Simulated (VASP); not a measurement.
Set up this calculation in VASP 6.6.1, as the native input.

| Quantity | Value |
| --- | --- |
| Task | single point |
| Functional | PBEsol |
| Potentials or basis | VASP PAW PBE potentials, release 64 (Ge_d) |
| Cutoff | 500 eV |
| k mesh | 11 × 11 × 10 |
| Occupations | fermi-dirac, width 0.1 eV |
| Spin | non-collinear spin, zero start, spin-orbit coupling |
| Starting moments | [[0.0, 0.0, 0.0]] μB |
| Dipole correction | no |
| Further INCAR settings | ALGO = Normal; EDIFF = 1e-06; NBANDS = 25 |

The structure of Ge lies in POSCAR:

```
Ge
1.0
    1.3971500000     -2.6005150000      0.0000000000
    1.3971500000      2.6005150000      0.0000000000
    0.0000000000      0.0000000000      2.6982300000
Ge
1
Direct
    0.5000000000      0.5000000000      0.0000000000
```

One way to write it, as run:

INCAR

```
PREC = Accurate
ENCUT = 500
EDIFF = 1E-6
ISMEAR = -1
SIGMA = 0.1
LREAL = False
LASPH = True
NELM = 200
ALGO = Normal
ISIF = 2
LWAVE = False
LCHARG = False
MAGMOM = 0 0 0
LORBIT = 11
LSORBIT = True
GGA_COMPAT = False
LORBMOM = True
GGA = PS
NBANDS = 25
```

KPOINTS

```
Automatic mesh
0
Gamma
  11 11 10
```

Potentials or basis: VASP PAW PBE potentials, release 64 (Ge_d).

Run with:

```console
$ cat potpaw_PBE.64/Ge_d/POTCAR > POTCAR
$ mpirun -np 1 vasp_ncl > vasp.out
```

Results of the run:

```
Pressure                                              : -4.4 GPa
Net moment                                            : 0.00 μB per cell
Valence electrons inside the program's atomic spheres : Ge 12.21
```

Caveat: the cell stands under tension; the PAW data sets were made with another functional, which shifts forces and pressure a little.

It took 2.1 min on 1 thread of Intel Xeon 8259CL, with other jobs on the host, peak memory 0.28 GiB.
